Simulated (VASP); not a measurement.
# Mn (P6_3/mmc) in VASP: notebook

Mn is run at these levels: r2SCAN; tasks: single point.

All numbers are computed with VASP 6.6.1; they aren't measurements. Logs are shortened: lines on timing, memory, paths and dates and some standing lists are left out, and cuts for length are marked.

### Step 1. The cell of the first run

Symmetry: P6_3/mmc, No. 194, hexagonal system. Conventional cell: a = 2.481 Å, b = 2.481 Å, c = 8.186 Å, α = 90.00°, β = 90.00°, γ = 120.00°. Within 2.6 Å of Mn (site symmetry 3m) lie 10 Mn at 1.94 to 2.59 Å.

### Step 2. Single point, r2SCAN

File POSCAR:

```
Mn
1.0
    2.4811250979      0.0000000000      0.0000000000
   -1.2405625489      2.1487173648      0.0000000000
    0.0000000000      0.0000000000      8.1861612430
Mn
4
Direct
    0.3333333333      0.6666666667      0.3682642687
    0.6666666667      0.3333333333      0.8682642687
    0.6666666667      0.3333333333      0.6317357313
    0.3333333333      0.6666666667      0.1317357313
```

File INCAR.step1:

```
PREC = Accurate
ENCUT = 520
ISMEAR = 0
SIGMA = 0.1
LREAL = False
LASPH = True
NELM = 100
NBANDS = 34
GGA = PE
ALGO = Normal
EDIFF = 1E-4
LWAVE = True
LCHARG = False
```

File INCAR.step2:

```
PREC = Accurate
ENCUT = 520
EDIFF = 1E-6
ISMEAR = 0
SIGMA = 0.1
LREAL = False
LASPH = True
NELM = 100
ALGO = Normal
ISIF = 2
LWAVE = False
LCHARG = False
METAGGA = R2SCAN
LMIXTAU = True
NBANDS = 34
ISTART = 1
```

File KPOINTS:

```
regular mesh
0
Gamma
  6 6 4
```

Potentials or basis: VASP PAW PBE potentials, release 64 (Mn_pv).

Command:

```sh
cat potpaw_PBE.64/Mn_pv/POTCAR > POTCAR
cp INCAR.step1 INCAR
mpirun -np 1 vasp_std > vasp.out
cp INCAR.step2 INCAR
mpirun -np 1 vasp_std > vasp.out
```

OUTCAR:

```text
PREC = Accurate
   ENCUT = 520
   EDIFF = 1E-6
   ISMEAR = 0
   LREAL = False
   LASPH = True
   NELM = 100
   ISIF = 2
   METAGGA = R2SCAN
   ISTART = 1

 ion  position               nearest neighbor table
   1  0.333  0.667  0.368-   4 1.94   3 2.59   3 2.59   3 2.59   4 3.15   4 3.15   4 3.15   4 3.15
                             4 3.15   4 3.15
   2  0.667  0.333  0.868-   3 1.94   4 2.59   4 2.59   4 2.59   3 3.15   3 3.15   3 3.15   3 3.15
                             3 3.15   3 3.15
   3  0.667  0.333  0.632-   2 1.94   1 2.59   1 2.59   1 2.59   2 3.15   2 3.15   2 3.15   2 3.15
                             2 3.15   2 3.15
   4  0.333  0.667  0.132-   1 1.94   2 2.59   2 2.59   2 2.59   1 3.15   1 3.15   1 3.15   1 3.15
                             1 3.15   1 3.15

  LATTYP: Found a hexagonal cell.
 ALAT       =     2.4811250979
 C/A-ratio  =     3.2993746466

  Lattice vectors:

 A1 = (   2.4811250979,   0.0000000000,   0.0000000000)
 A2 = (  -1.2405625489,   2.1487173648,   0.0000000000)
 A3 = (   0.0000000000,   0.0000000000,   8.1861612430)

Analysis of symmetry for initial positions (statically):
=====================================================================
 Subroutine PRICEL returns:
 Original cell was already a primitive cell.

 Routine SETGRP: Setting up the symmetry group for a
 hexagonal supercell.

 Subroutine GETGRP returns: Found 24 space group operations
 (whereof 12 operations were pure point group operations)
 out of a pool of 24 trial point group operations.

The static configuration has the point symmetry D_3d.
 The point group associated with its full space group is D_6h.

Analysis of symmetry for dynamics (positions and initial velocities):
=====================================================================
 Subroutine PRICEL returns:
 Original cell was already a primitive cell.

 Routine SETGRP: Setting up the symmetry group for a
 hexagonal supercell.

 Subroutine GETGRP returns: Found 24 space group operations
 (whereof 12 operations were pure point group operations)
 out of a pool of 24 trial point group operations.

The dynamic configuration has the point symmetry D_3d.
 The point group associated with its full space group is D_6h.

 Subroutine INISYM returns: Found 24 space group operations
 (whereof 12 operations are pure point group operations),
 and found     1 'primitive' translations

----------------------------------------------------------------------------------------

                                     Primitive cell

  volume of cell :      43.6424

  direct lattice vectors                    reciprocal lattice vectors
     2.481125098  0.000000000  0.000000000     0.403042959  0.232696961  0.000000000
    -1.240562549  2.148717365  0.000000000     0.000000000  0.465393921  0.000000000
     0.000000000  0.000000000  8.186161243     0.000000000  0.000000000  0.122157379

  length of vectors
     2.481125098  2.481125098  8.186161243     0.465393921  0.465393921  0.122157379

  position of ions in fractional coordinates (direct lattice)
     0.333333333  0.666666667  0.368264269
     0.666666667  0.333333333  0.868264269
     0.666666667  0.333333333  0.631735731
     0.333333333  0.666666667  0.131735731

  ion indices of the primitive-cell ions
   primitive index   ion index
                 1           1
                 2           2
                 3           3
                 4           4

----------------------------------------------------------------------------------------

 KPOINTS: regular mesh

Automatic generation of k-mesh.
 Grid dimensions read from file:
 generate k-points for:    6    6    4

 Generating k-lattice:

  Cartesian coordinates                     Fractional coordinates (reciprocal lattice)
     0.067173826  0.038782827  0.000000000     0.166666667  0.000000000  0.000000000
     0.000000000  0.077565654  0.000000000     0.000000000  0.166666667  0.000000000
     0.000000000  0.000000000  0.030539345     0.000000000  0.000000000  0.250000000

  Length of vectors
     0.077565654  0.077565654  0.030539345

  Shift w.r.t. Gamma in fractional coordinates (k-lattice)
     0.000000000  0.000000000  0.000000000

 Subroutine IBZKPT returns following result:
 ===========================================

 Found     21 irreducible k-points:

 Following reciprocal coordinates:
            Coordinates               Weight
  0.000000  0.000000  0.000000      1.000000
  0.166667 -0.000000  0.000000      6.000000
  0.333333  0.000000  0.000000      6.000000
  0.500000 -0.000000  0.000000      3.000000
  0.166667  0.166667  0.000000      6.000000
  0.333333  0.166667  0.000000     12.000000
[... 13 lines left out ...]
  0.333333  0.166667  0.500000     12.000000
  0.333333  0.333333  0.500000      2.000000
   k-points           NKPTS =     21   k-points in BZ     NKDIM =     21   number of bands    NBANDS=     34
   number of dos      NEDOS =    301   number of ions     NIONS =      4
   total plane-waves  NPLWV =  20736
   dimension x,y,z NGX =    18 NGY =   18 NGZ =   64
   dimension x,y,z NGXF=    36 NGYF=   36 NGZF=  128
   ions per type =               4
   NGX,Y,Z   is equivalent  to a cutoff of  12.06, 12.06, 13.00 a.u.
   NGXF,Y,Z  is equivalent  to a cutoff of  24.12, 24.12, 25.99 a.u.
 SYSTEM =  unknown system
   PREC   = accura    normal or accurate (medium, high low for compatibility)
   ISTART =      1    job   : 0-new  1-cont  2-samecut
   ICHARG =      0    charge: 1-file 2-atom 10-const
   ISPIN  =      1    spin polarized calculation?
   LNONCOLLINEAR =      F non collinear calculations
   LSORBIT =      F    spin-orbit coupling
   LASPH  =      T    aspherical Exc in radial PAW
   ENCUT  =  520.0 eV  38.22 Ry    6.18 a.u.   4.61  4.61 15.22*2*pi/ulx,y,z
   NELM   =    100;   NELMIN=  2; NELMDL=  0     # of ELM steps
   EDIFF  = 0.1E-05   stopping-criterion for ELM
   LREAL  =      F    real-space projection
   EDIFFG = 0.1E-04   stopping-criterion for IOM
   NSW    =      0    number of steps for IOM
   IBRION =     -1    ionic relax: 0-MD 1-quasi-New 2-CG
   NFREE  =      0    steps in history (QN), initial steepest desc. (CG)
   ISIF   =      2    stress and relaxation
   ISYM   =      2    0-nonsym 1-usesym 2-fastsym
   POTIM  = 0.5000    time-step for ionic-motion
   TEBEG  =    0.0;   TEEND  =   0.0 temperature during run
   PSTRESS=    0.0 pullay stress
   NELECT =      52.0000    total number of electrons
   NUPDOWN=      -1.0000    fix difference up-down
   EMIN   =  10.00;   EMAX   =-10.00  energy-range for DOS
   EFERMI =   0.00;   METHOD = LEGACY
   ISMEAR =     0;   SIGMA  =   0.10  broadening in eV -4-tet -1-fermi 0-gaus
   EFERMI_NEDOS =   21; number of points for ismear=-14 and -15
   IALGO  =     38    algorithm
   IMIX   =      4    mixing-type and parameters
     AMIX     =   0.40;   BMIX     =  1.00
     AMIX_MAG =   1.60;   BMIX_MAG =  1.00
  volume/ion in A,a.u.               =      10.91        73.63
  Fermi-wavevector in a.u.,A,eV,Ry     =   1.735561  3.279735 40.983084  3.012172
  Thomas-Fermi vector in A             =   2.809143
   LORBIT       =      0    0 simple, 1 ext, 2 COOP (PROOUT), +10 PAW based schemes
   METAGGA = R2SCAN    functional components
   LHFCALC =     F    Hartree Fock is set to
   AEXX    =    0.0000 exact exchange contribution
   IVDW    =     0    specifies the selected vdW correction
   LEPSILON=     F    determine dielectric tensor
   LRPA    =     F    only Hartree local field effects (RPA)
 non-spin polarized calculation
 Gauss-broadening in eV      SIGMA  =   0.10
  energy-cutoff  :      520.00
  volume of cell :       43.64
 maximum number of plane-waves:      1194
   NGX =  9   NGY =  9   NGZ = 31

 number of electron      52.0000012 magnetization

 Free energy of the ion-electron system (eV)
  ---------------------------------------------------
  ext. energy  EPLUGINS =         0.00000000
  ---------------------------------------------------
  free energy    TOTEN  =       -55.66456662 eV

  energy without entropy =      -55.63611096  energy(sigma->0) =      -55.65033879

 E-fermi :  10.4272     XC(G=0): -15.1737

 val. band max:       10.3649882299   @ k =   0.0000   0.0000   0.2500
 cond. band min:      10.4341920690   @ k =   0.1667  -0.0000   0.2500
 fundamental gap:      0.0692038391
 Fermi energy:        10.4271507579

 k-point     1 :       0.0000    0.0000    0.0000
  band No.  band energies     occupation
      1     -40.5597      2.00000
      2     -40.3039      2.00000
      3     -39.1864      2.00000
      4     -39.1862      2.00000
      5     -39.1579      2.00000
      6     -39.1578      2.00000
[... 26 lines left out ...]
     33      11.9717      0.00000
     34      11.9717      0.00000

 k-point     2 :       0.1667   -0.0000    0.0000
  band No.  band energies     occupation
      1     -40.5172      2.00000
      2     -40.2938      2.00000
      3     -39.3437      2.00000
      4     -39.3173      2.00000
      5     -39.2262      2.00000
      6     -39.1908      2.00000
[... 26 lines left out ...]
     33      11.8086      0.00000
     34      12.5882      0.00000

 k-point     3 :       0.3333    0.0000    0.0000
  band No.  band energies     occupation
      1     -40.4247      2.00000
      2     -40.2831      2.00000
      3     -39.6555      2.00000
      4     -39.6235      2.00000
      5     -39.4259      2.00000
      6     -39.3935      2.00000
[... 26 lines left out ...]
     33      11.9033      0.00000
     34      12.5635      0.00000
[... 593 lines left out ...]
 k-point    20 :       0.3333    0.1667    0.5000
  band No.  band energies     occupation
      1     -40.3271      2.00000
      2     -40.3271      2.00000
      3     -39.7234      2.00000
      4     -39.7234      2.00000
      5     -39.4677      2.00000
      6     -39.4677      2.00000
[... 26 lines left out ...]
     33      14.0150      0.00000
     34      14.0150      0.00000

 k-point    21 :       0.3333    0.3333    0.5000
  band No.  band energies     occupation
      1     -40.3122      2.00000
      2     -40.3122      2.00000
      3     -39.6141      2.00000
      4     -39.6141      2.00000
      5     -39.6120      2.00000
      6     -39.6120      2.00000
[... 26 lines left out ...]
     33      17.6056      0.00000
     34      17.6056      0.00000

------------------------ aborting loop because EDIFF is reached ----------------------------------------

  FORCE on cell =-STRESS in cart. coord.  units (eV):
  Direction    XX          YY          ZZ          XY          YZ          ZX
  --------------------------------------------------------------------------------------
  -------------------------------------------------------------------------------------
  Total       -0.0433468     -0.0433468      2.5645865     -0.0000000      0.0000000      0.0000000
  in kB       -1.5913279     -1.5913279     94.1498614     -0.0000000      0.0000000      0.0000000
  external PRESSURE =      30.3224018 kB  Pullay stress =       0.0000000 kB

 VOLUME and BASIS-vectors are now :
 -----------------------------------------------------------------------------
  energy-cutoff  :      520.00
  volume of cell :       43.64
      direct lattice vectors                 reciprocal lattice vectors
     2.481125098  0.000000000  0.000000000     0.403042959  0.232696961  0.000000000
    -1.240562549  2.148717365  0.000000000     0.000000000  0.465393921  0.000000000
     0.000000000  0.000000000  8.186161243     0.000000000  0.000000000  0.122157379

 POSITION                                       TOTAL-FORCE (eV/Angst)
 -----------------------------------------------------------------------------------
     -0.00000      1.43248      3.01467        -0.000000      0.000000      0.692457
      1.24056      0.71624      7.10775         0.000000     -0.000000      0.692457
      1.24056      0.71624      5.17149         0.000000     -0.000000     -0.692457
     -0.00000      1.43248      1.07841        -0.000000      0.000000     -0.692457
 -----------------------------------------------------------------------------------
    total drift:                               -0.000000      0.000000     -0.000000

  FREE ENERGIE OF THE ION-ELECTRON SYSTEM (eV)
  ---------------------------------------------------
  free  energy   TOTEN  =       -55.6645666193 eV

  energy  without entropy=      -55.6361109634  energy(sigma->0) =      -55.65033879
```

Wall time 99 s (1 thread of AMD EPYC 7R13 (Zen 3), shared host); peak memory 0.14 GiB.

Results:

```
Free energy            : -55.6646 eV
Pressure               : 3.0 GPa
Largest force          : 0.692 eV/Å
Band gap on the k mesh : zero (band 26 reaches 11.40 eV, above the bottom of band 27 at 9.77 eV)
```

Forces in eV/Å, atoms in the order of the input:
```
Mn   0.000  0.000  0.692
Mn   0.000  0.000  0.692
Mn   0.000  0.000 -0.692
Mn   0.000  0.000 -0.692
```

Levels at points of the mesh, in eV from the Fermi level:
```tsv
k point	band 23	band 24	band 25	band 26	band 27	band 28	band 29	band 30
(0.00, 0.00, 0.00)	-0.77	-0.67	-0.67	-0.61	-0.61	-0.53	-0.53	-0.21
(0.50, 0.00, 0.00)	-0.70	-0.67	0.37	0.68	1.64	1.70	1.94	2.00
(0.00, 0.00, 0.50)	-0.82	-0.82	-0.82	-0.82	-0.58	-0.58	-0.26	-0.26
(0.50, 0.00, 0.50)	-0.96	-0.96	0.53	0.53	1.49	1.49	1.68	1.68
```

Caveat: the k points lie up to 0.49 Å⁻¹ apart; the PAW data sets were made with another functional, which shifts forces and pressure a little; the run has no spin polarisation.

(Part 1 of 2 ends here.)
